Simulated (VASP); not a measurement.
# ScAl3 (I4/mmm) in VASP: a series of runs

ScAl3 is run at these levels: LDA; tasks: single point.

All numbers are computed with VASP 6.6.1; they aren't measurements. Logs are shortened: lines on timing, memory, paths and dates and some standing lists are left out, and cuts for length are marked.

## Step 1: The cell of the first run

It takes space group I4/mmm (No. 139, tetragonal). The conventional cell has a = 4.026 Å, b = 4.026 Å, c = 8.846 Å, α = 90.00°, β = 90.00°, γ = 90.00°. Within 3.8 Å of Sc (site symmetry 4/mmm) lie 12 Al at 2.85 to 2.99 Å. Al (site symmetry -4m2) has 8 Al at 2.85 to 2.99 Å and 4 Sc at 2.99 Å within 3.8 Å. Al (site symmetry 4/mmm) has 4 Sc at 2.85 Å and 8 Al at 2.99 Å within 3.8 Å.

## Step 2: Single point, LDA

The input, INCAR:

```
SYSTEM = ScAl3
ALGO = Normal ; EDIFF = 1E-6
ENCUT = 500 ; GGA = CA
GGA_COMPAT = .False. ; ISIF = 2
ISMEAR = -1 ; LASPH = .True.
LCHARG = .True. ; LELF = .True.
LREAL = .False. ; LVHAR = .True.
LWAVE = .False. ; NBANDS = 18
NELM = 120 ; PREC = Accurate
SIGMA = 0.15
```

The input, KPOINTS:

```
k-points
0
Gamma
  3 3 3
  0 0 0
```

The input, POSCAR:

```
ScAl3
1.0
   -2.0127950000      2.0127950000      4.4231960000
    2.0127950000     -2.0127950000      4.4231960000
    2.0127950000      2.0127950000     -4.4231960000
Sc Al
1 3
Direct
    0.0000000000      0.0000000000      0.0000000000
    0.7500000000      0.2500000000      0.5000000000
    0.2500000000      0.7500000000      0.5000000000
    0.5000000000      0.5000000000      0.0000000000
```

Potentials or basis: VASP PAW LDA potentials, release 64 (Sc_sv, Al).

Command:

```console
$ cat potpaw_LDA.64/Sc_sv/POTCAR potpaw_LDA.64/Al/POTCAR > POTCAR
$ mpirun -np 1 vasp_std > vasp.out
```

OUTCAR:

```text
SYSTEM = ScAl3
   EDIFF = 1E-6
   ENCUT = 500
   GGA = CA
   ISIF = 2
   ISMEAR = -1
   LASPH = .True.
   LREAL = .False.
   NELM = 120
   PREC = Accurate

 ion  position               nearest neighbor table
   1  0.000  0.000  0.000-   4 2.85   4 2.85   4 2.85   4 2.85   2 2.99   2 2.99   3 2.99   3 2.99
                             3 2.99   2 2.99   3 2.99   2 2.99
   2  0.750  0.250  0.500-   3 2.85   3 2.85   3 2.85   3 2.85   4 2.99   4 2.99   1 2.99   1 2.99
                             4 2.99   1 2.99   4 2.99   1 2.99
   3  0.250  0.750  0.500-   2 2.85   2 2.85   2 2.85   2 2.85   1 2.99   1 2.99   4 2.99   4 2.99
                             4 2.99   1 2.99   4 2.99   1 2.99
   4  0.500  0.500  0.000-   1 2.85   1 2.85   1 2.85   1 2.85   3 2.99   3 2.99   2 2.99   2 2.99
                             3 2.99   2 2.99   3 2.99   2 2.99

  LATTYP: Found a body centered tetragonal cell.
 ALAT       =     4.0255900000
 C/A-ratio  =     2.1975392427

  Lattice vectors:

 A1 = (  -2.0127950000,   2.0127950000,   4.4231960000)
 A2 = (   2.0127950000,  -2.0127950000,   4.4231960000)
 A3 = (   2.0127950000,   2.0127950000,  -4.4231960000)

Analysis of symmetry for initial positions (statically):
=====================================================================
 Subroutine PRICEL returns:
 Original cell was already a primitive cell.

 Routine SETGRP: Setting up the symmetry group for a
 body centered tetragonal supercell.

 Subroutine GETGRP returns: Found 16 space group operations
 (whereof 16 operations were pure point group operations)
 out of a pool of 16 trial point group operations.

The static configuration has the point symmetry D_4h.

Analysis of symmetry for dynamics (positions and initial velocities):
=====================================================================
 Subroutine PRICEL returns:
 Original cell was already a primitive cell.

 Routine SETGRP: Setting up the symmetry group for a
 body centered tetragonal supercell.

 Subroutine GETGRP returns: Found 16 space group operations
 (whereof 16 operations were pure point group operations)
 out of a pool of 16 trial point group operations.

The dynamic configuration has the point symmetry D_4h.

 Subroutine INISYM returns: Found 16 space group operations
 (whereof 16 operations are pure point group operations),
 and found     1 'primitive' translations

[... 78 lines left out ...]
   NELM   =    120;   NELMIN=  2; NELMDL= -5     # of ELM steps
   EDIFF  = 0.1E-05   stopping-criterion for ELM
   LREAL  =      F    real-space projection
   EDIFFG = 0.1E-04   stopping-criterion for IOM
   NSW    =      0    number of steps for IOM
   IBRION =     -1    ionic relax: 0-MD 1-quasi-New 2-CG
   NFREE  =      0    steps in history (QN), initial steepest desc. (CG)
   ISIF   =      2    stress and relaxation
   ISYM   =      2    0-nonsym 1-usesym 2-fastsym
   POTIM  = 0.5000    time-step for ionic-motion
   TEBEG  =    0.0;   TEEND  =   0.0 temperature during run
   PSTRESS=    0.0 pullay stress
   NELECT =      20.0000    total number of electrons
   NUPDOWN=      -1.0000    fix difference up-down
   EMIN   =  10.00;   EMAX   =-10.00  energy-range for DOS
   EFERMI =   0.00;   METHOD = LEGACY
   ISMEAR =    -1;   SIGMA  =   0.15  broadening in eV -4-tet -1-fermi 0-gaus
   EFERMI_NEDOS =   21; number of points for ismear=-14 and -15
   IALGO  =     38    algorithm
   IMIX   =      4    mixing-type and parameters
     AMIX     =   0.40;   BMIX     =  1.00
     AMIX_MAG =   1.60;   BMIX_MAG =  1.00
  volume/ion in A,a.u.               =      17.92       120.93
  Fermi-wavevector in a.u.,A,eV,Ry     =   1.069760  2.021554 15.570327  1.144387
  Thomas-Fermi vector in A             =   2.205449
   LORBIT       =      0    0 simple, 1 ext, 2 COOP (PROOUT), +10 PAW based schemes
   GGA     = CA    functional components
   LHFCALC =     F    Hartree Fock is set to
   AEXX    =    0.0000 exact exchange contribution
   IVDW    =     0    specifies the selected vdW correction
   LEPSILON=     F    determine dielectric tensor
   LRPA    =     F    only Hartree local field effects (RPA)
 non-spin polarized calculation
  energy-cutoff  :      500.00
  volume of cell :       71.68
 maximum number of plane-waves:      1841
 NGX is ok and might be reduce to    40

 number of electron      19.9999999 magnetization

 Free energy of the ion-electron system (eV)
  ---------------------------------------------------
  ext. energy  EPLUGINS =         0.00000000
  ---------------------------------------------------
  free energy    TOTEN  =       -20.66383440 eV

  energy without entropy =      -20.45777294  energy(sigma->0) =      -20.56080367

 E-fermi :   6.3205     XC(G=0): -10.4187

 val. band max:        6.2882503396   @ k =   0.3333   0.0000  -0.0000
 cond. band min:       6.4571980517   @ k =  -0.3333   0.3333   0.3333
 fundamental gap:      0.1689477121
 Fermi energy:         6.3204580553

 k-point     1 :       0.0000    0.0000    0.0000
  band No.  band energies     occupation
      1     -41.8626      2.00000
      2     -20.9054      2.00000
      3     -20.8956      2.00000
      4     -20.8956      2.00000
      5      -3.1027      2.00000
      6       3.7001      2.00000
[... 103 lines left out ...]
      5      -2.2706      2.00000
      6       0.3216      2.00000
[... 10 lines left out ...]
     17      11.2456      0.00000
     18      11.6013      0.00000

------------------------ aborting loop because EDIFF is reached ----------------------------------------

  FORCE on cell =-STRESS in cart. coord.  units (eV):
  Direction    XX          YY          ZZ          XY          YZ          ZX
  --------------------------------------------------------------------------------------
  -------------------------------------------------------------------------------------
  Total       -1.6686985     -1.6686985     -3.1103887      0.0000000      0.0000000      0.0000000
  in kB      -37.2986563    -37.2986563    -69.5232364      0.0000000      0.0000000      0.0000000
  external PRESSURE =     -48.0401830 kB  Pullay stress =       0.0000000 kB

 VOLUME and BASIS-vectors are now :
 -----------------------------------------------------------------------------
  energy-cutoff  :      500.00
  volume of cell :       71.68
      direct lattice vectors                 reciprocal lattice vectors
    -2.012795000  2.012795000  4.423196000     0.000000000  0.248410792  0.113040435
     2.012795000 -2.012795000  4.423196000     0.248410792  0.000000000  0.113040435
     2.012795000  2.012795000 -4.423196000     0.248410792  0.248410792  0.000000000

 POSITION                                       TOTAL-FORCE (eV/Angst)
 -----------------------------------------------------------------------------------
      0.00000      0.00000      0.00000        -0.000000     -0.000000     -0.000000
      0.00000      2.01279      2.21160         0.000000     -0.000000      0.000000
      2.01279      0.00000      2.21160        -0.000000      0.000000      0.000000
      0.00000      0.00000      4.42320        -0.000000     -0.000000     -0.000000
 -----------------------------------------------------------------------------------
    total drift:                               -0.000000     -0.000000      0.000000

  FREE ENERGIE OF THE ION-ELECTRON SYSTEM (eV)
  ---------------------------------------------------
  free  energy   TOTEN  =       -20.6638343993 eV

  energy  without entropy=      -20.4577729431  energy(sigma->0) =      -20.56080367
```

OSZICAR:

```text
N       E                     dE             d eps       ncg     rms          rms(c)
DAV:   1     0.108678237718E+03    0.10868E+03   -0.81470E+03   216   0.984E+02
DAV:   2    -0.161979741261E+02   -0.12488E+03   -0.12212E+03   218   0.295E+02
DAV:   3    -0.215367379526E+02   -0.53388E+01   -0.51057E+01   340   0.580E+01
DAV:   4    -0.216899162429E+02   -0.15318E+00   -0.14620E+00   352   0.878E+00
DAV:   5    -0.216906449096E+02   -0.72867E-03   -0.72851E-03   320   0.614E-01    0.807E+00
DAV:   6    -0.207416825673E+02    0.94896E+00   -0.36336E+00   334   0.211E+01    0.263E+00
DAV:   7    -0.206923573308E+02    0.49325E-01   -0.16224E-01   332   0.357E+00    0.172E+00
DAV:   8    -0.206648645732E+02    0.27493E-01   -0.41257E-02   356   0.183E+00    0.293E-01
DAV:   9    -0.206642258956E+02    0.63868E-03   -0.99150E-03   344   0.117E+00    0.176E-01
DAV:  10    -0.206639224576E+02    0.30344E-03   -0.31963E-03   336   0.643E-01    0.847E-02
DAV:  11    -0.206638662929E+02    0.56165E-04   -0.10044E-03   326   0.368E-01    0.388E-02
DAV:  12    -0.206638342033E+02    0.32090E-04   -0.16010E-04   336   0.148E-01    0.530E-03
DAV:  13    -0.206638343993E+02   -0.19597E-06   -0.37679E-06   288   0.164E-02
   1 F= -.20663834E+02 E0= -.20560804E+02  d E =-.206061E+00
```

It took 15 s on 1 thread of Intel Xeon 8481C, shared host; peak memory 0.18 GiB.

What came out:

* Free energy: -20.6638 eV
* Pressure: -4.8 GPa
* Band gap on the k mesh: zero (bands 10 and 11 overlap by 1.11 eV)

Caveat: the k points lie up to 0.57 Å⁻¹ apart, too coarse for converged energies and pressures of a metal.

## Step 3: Single point, LDA

The input, INCAR:

```
SYSTEM = ScAl3
PREC = Accurate
ENCUT = 500
EDIFF = 1E-6
ISMEAR = -1
SIGMA = 0.15
LREAL = .FALSE.
LASPH = .TRUE.
NELM = 120
ALGO = Normal
ISIF = 2
LWAVE = .FALSE.
LCHARG = .FALSE.
GGA = CA
NBANDS = 18
GGA_COMPAT = .FALSE.
```

The input, KPOINTS:

```
regular mesh
0
G
  4 4 4
  0 0 0
```

POSCAR is that of step 2.

Potentials or basis: VASP PAW LDA potentials, release 64 (Sc_sv, Al).

Command:

```console
$ cat potpaw_LDA.64/Sc_sv/POTCAR potpaw_LDA.64/Al/POTCAR > POTCAR
$ mpirun -np 1 vasp_std > vasp.out
```

Wall time 24 s (1 thread of Intel Xeon 8481C, shared host); peak memory 0.19 GiB.

Results (log left out):

```
Free energy            : -20.8562 eV
Pressure               : -4.5 GPa
Band gap on the k mesh : zero (bands 10 and 11 overlap by 1.22 eV)
```

Stress tensor (GPa, compression positive):
```
-4.57  0.00  0.00
 0.00 -4.57  0.00
 0.00  0.00 -4.48
```

Levels at points of the mesh, in eV from the Fermi level:
```tsv
k point	band 8	band 9	band 10	band 11	band 12	band 13
(0.00, 0.00, 0.00)	-0.94	-0.94	-0.82	1.39	1.67	1.67
(0.50, 0.00, 0.00)	-2.73	-0.64	0.38	1.15	1.91	2.69
(0.50, 0.50, 0.00)	-3.30	-2.29	-1.83	-0.45	2.53	2.81
(0.50, 0.50, 0.50)	-0.88	-0.88	0.26	1.50	1.50	1.92
```

Caveat: the k points lie up to 0.43 Å⁻¹ apart, too coarse for converged energies and pressures of a metal.

## Step 4: Single point, LDA

The input, INCAR:

```
  PREC = Accurate
  ENCUT = 500
  EDIFF = 1E-6
  ISMEAR = -1
  SIGMA = 0.15
  LREAL = F
  LASPH = T
  NELM = 120
  ALGO = Normal
  ISIF = 2
  LWAVE = F
  LCHARG = F
  GGA = CA
  NBANDS = 18
  GGA_COMPAT = F
```

The input, KPOINTS:

```
Automatic mesh
0
Gamma
  5 5 5
```

POSCAR is that of step 3.

Command:

```console
$ cat potpaw_LDA.64/Sc_sv/POTCAR potpaw_LDA.64/Al/POTCAR > POTCAR
$ mpirun -np 1 vasp_std > vasp.out
```

It took 29 s on 1 thread of Intel Xeon 8481C, shared host; peak memory 0.2 GiB.

The run converged. Its results:

- Free energy: -20.8993 eV
- Pressure: -4.5 GPa
- Band gap on the k mesh: zero (bands 10 and 11 overlap by 1.73 eV)

Stress tensor (GPa, compression positive):
```
-4.27  0.00  0.00
 0.00 -4.27  0.00
 0.00  0.00 -5.00
```

Levels at points of the mesh, in eV from the Fermi level:
| k point | band 8 | band 9 | band 10 | band 11 | band 12 | band 13 |
| --- | --- | --- | --- | --- | --- | --- |
| (0.00, 0.00, 0.00) | -0.96 | -0.96 | -0.84 | 1.38 | 1.66 | 1.66 |

Caveat: the cell stands under tension.

## Step 5: Single point, LDA

The input, INCAR:

```
SYSTEM = ScAl3
ALGO = Normal ; EDIFF = 1E-6
ENCUT = 500 ; GGA = CA
GGA_COMPAT = .False. ; ISIF = 2
ISMEAR = -1 ; LASPH = .True.
LCHARG = .True. ; LELF = .True.
LREAL = .False. ; LVHAR = .True.
LWAVE = .False. ; NBANDS = 18
NELM = 120 ; PREC = Accurate
SIGMA = 0.15
```

The input, KPOINTS:

```
k-points
0
Gamma
  7 7 7
  0 0 0
```

POSCAR is that of step 4.

Command:

```console
$ cat potpaw_LDA.64/Sc_sv/POTCAR potpaw_LDA.64/Al/POTCAR > POTCAR
$ mpirun -np 1 vasp_std > vasp.out
```

It took 58 s on 1 thread of Intel Xeon 8481C, shared host; peak memory 0.22 GiB.

The run converged. Its results:

```yaml
Free_energy: -20.8898 eV
Pressure: -4.5 GPa
Band_gap_on_the_k_mesh: zero (bands 10 and 11 overlap by 2.09 eV)
```

Stress tensor (GPa, compression positive):
```
-4.39  0.00  0.00
 0.00 -4.39  0.00
 0.00  0.00 -4.65
```

Levels at points of the mesh, in eV from the Fermi level:
```csv
k point,band 6,band 7,band 8,band 9,band 10,band 11,band 12,band 13,band 14,band 15
"(0.00, 0.00, 0.00)",-2.55,-2.18,-0.98,-0.98,-0.86,1.35,1.63,1.63,1.71,2.39
```

Caveat: the cell stands under tension.

## Step 6: The runs side by side

```tsv
k mesh	gap on the mesh (eV)	pressure (GPa)
3 × 3 × 3	none	-4.8
4 × 4 × 4	none	-4.5
5 × 5 × 5	none	-4.5
7 × 7 × 7	none	-4.5
```

Alike in all rows: task single point; level LDA; potentials or basis VASP PAW LDA potentials, release 64 (Sc_sv, Al); no spin polarisation; cell as given; cutoff (eV) 500; smearing fermi-dirac 0.15 eV.

Caveats: some runs use coarse meshes; the cell stands under tension (at least some runs).

Absolute energies hang on the potentials; compare differences alone.

The gap in the log of VASP goes by the Fermi energy; the results here count the filled bands.